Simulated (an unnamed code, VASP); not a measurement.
**PbS in VASP and in the unnamed code**

The input INCAR:

```
PREC = Accurate
ENCUT = 520
EDIFF = 1E-6
ISMEAR = -1
SIGMA = 0.05
LREAL = F
LASPH = T
NELM = 60
ALGO = Normal
ISIF = 2
LWAVE = F
LCHARG = F
GGA = RE
NBANDS = 28
```

File KPOINTS:

```
regular mesh
0
Gamma
  7 7 6
```

Contents of POSCAR:

```
PbS
1.0
    2.1207464379     -6.1088031065      0.0000000000
    2.1207464379      6.1088031065      0.0000000000
    0.0000000000      0.0000000000      4.3632505017
Pb S
2 2
Direct
    0.1305633500      0.8694366500      0.2500000000
    0.8694366500      0.1305633500      0.7500000000
    0.3547970900      0.6452029100      0.2500000000
    0.6452029100      0.3547970900      0.7500000000
```

input.yaml

```yaml
crystal:
  lattice:
    - [2.1207464379, -6.1088031065, 0.0]
    - [2.1207464379, 6.1088031065, 0.0]
    - [0.0, 0.0, 4.3632505017]
  atoms:
    - { symbol: Pb, position: [0.13056335, 0.86943665, 0.25] }
    - { symbol: Pb, position: [0.86943665, 0.13056335, 0.75] }
    - { symbol: S, position: [0.35479709, 0.64520291, 0.25] }
    - { symbol: S, position: [0.64520291, 0.35479709, 0.75] }
hamiltonian:
  xc: revpbe
  pseudopotentials: { kind: paw }
kpoints:
  mp_grid: { grid: [7, 7, 6] }
scf:
  occupations: { method: fermi_dirac, width: 0.05 }
output:
  forces: true
  stress: true
  eigenvalues: true
```

Alike in both runs: task single point; functional revPBE; k mesh 7 × 7 × 6; occupations fermi-dirac, width 0.05 eV; no spin polarisation.

```csv
,VASP,unnamed code
version,VASP 6.6.1,unnamed code
potentials or method,"VASP PAW PBE potentials, release 64 (Pb_d, S)",unnamed-code PAW
plane-wave cutoff (eV),520,420
valence electrons in the cell,40,40
```

VASP gave:

- gap on the k mesh at the Fermi level (eV): 1.40
- least direct gap on the mesh (eV): 1.49
- pressure (GPa): -0.6
- traceless stress, the component that is largest in VASP (GPa): 0.29
- rms of the force components (eV/Å): 0.107

Task: Which values does the unnamed code return?

Result: gap on the k mesh at the Fermi level (eV): 1.40; least direct gap on the mesh (eV): 1.49; pressure (GPa): -0.5; traceless stress, the component that is largest in VASP (GPa): 0.30; rms of the force components (eV/Å): 0.105.

VASP's potentials were made for PBE, not for revPBE. Atom by atom the forces differ by 0.003 eV/Å (rms over components). With one functional, cell and mesh, what is left measures potentials, basis and numerics.

Neither program's run includes spin-orbit coupling. Noted on the unnamed code's run: odd divisions of the mesh miss points on the zone boundary, where band edges often lie, so the gap on the mesh can be too wide.

Run times:

- unnamed code: 4.4 s of wall time on 2 threads of an Arm Neoverse V2, started by `dft run input.yaml --threads 2 --pin off --max-ram 5120MiB --backend cpu --events-out ev --progress --plain --runs-dir out`.

Each run was timed once on a shared host, so it is rough. A run may also have computed things that aren't shown. The unnamed code was a development build. These times show the scale of the cost.
